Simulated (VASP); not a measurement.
# HfO2: elastic constants with PBEsol

Crystal: HfO2.

```
Hf O
1.0
     0.00000    2.47947    2.47947
     2.47947    0.00000    2.47947
     2.47947    2.47947    0.00000
Hf O
1 2
Direct
  0.00000 0.00000 0.00000
  0.25000 0.25000 0.25000
  0.75000 0.75000 0.75000
```

```json
{"Program": "VASP 6.6.1", "Task": "elastic constants", "Functional": "PBEsol", "Potentials or basis": "VASP PAW PBE potentials, release 64 (Hf_pv, O)", "Cutoff": "600 eV", "k mesh": "8 × 8 × 8", "Occupations": "gaussian, width 0.01 eV", "Spin": "no spin polarisation", "Dipole correction": "no", "Ions in elastic constants": "relaxed", "Further INCAR settings": "ALGO = Normal; EDIFF = 1e-08; IBRION = 6; POTIM = 0.015; NSW = 1; ISIF = 3"}
```

The elastic constants C11, C12, C44 are 655, 147, 80 GPa, the voigt bulk modulus is 316 GPa and the highest phonon frequency at Γ, LO-TO splitting left out is 624 cm⁻¹.

Phonon frequencies in cm⁻¹ (negative: imaginary):
```
              q point                    frequencies
(0.000, 0.000, 0.000)  0 0 0 286 286 286 624 624 624
```

Elastic tensor in Voigt notation (GPa, in the Cartesian axes of the cell as first typed):
```
655 147 147   0   0   0
147 655 147   0   0   0
147 147 655   0   0   0
  0   0   0  80   0   0
  0   0   0   0  80   0
  0   0   0   0   0  80
```

Clamped-ion elastic tensor (GPa):
```
655 147 147   0   0   0
147 655 147   0   0   0
147 147 655   0   0   0
  0   0   0 130   0   0
  0   0   0   0 130   0
  0   0   0   0   0 130
```

Wall time 14 min on 1 thread of AMD EPYC 7R43 64-Core Processor (Zen 3), with other jobs on the host, peak memory 0.25 GiB.

Pressure term: the cell is under a pressure of 10.6 GPa, the mean of the first three numbers on OUTCAR's first "in kB" line. By the convention of its IBRION = 6 tables, VASP leaves the pressure out of the nine constants of the upper-left block (C11, C12, …, C33). The slopes of stress against strain, which give the moduli and decide stability, include it. So 10.6 GPa was added to those nine, and the others, such as C44, are unchanged. That makes C11 655 GPa in place of 645, and the Voigt bulk modulus 316 GPa in place of 306.

Caveat: the cell is under stress, which shifts elastic constants; the PAW data sets were made with another functional, which shifts forces and pressure a little.
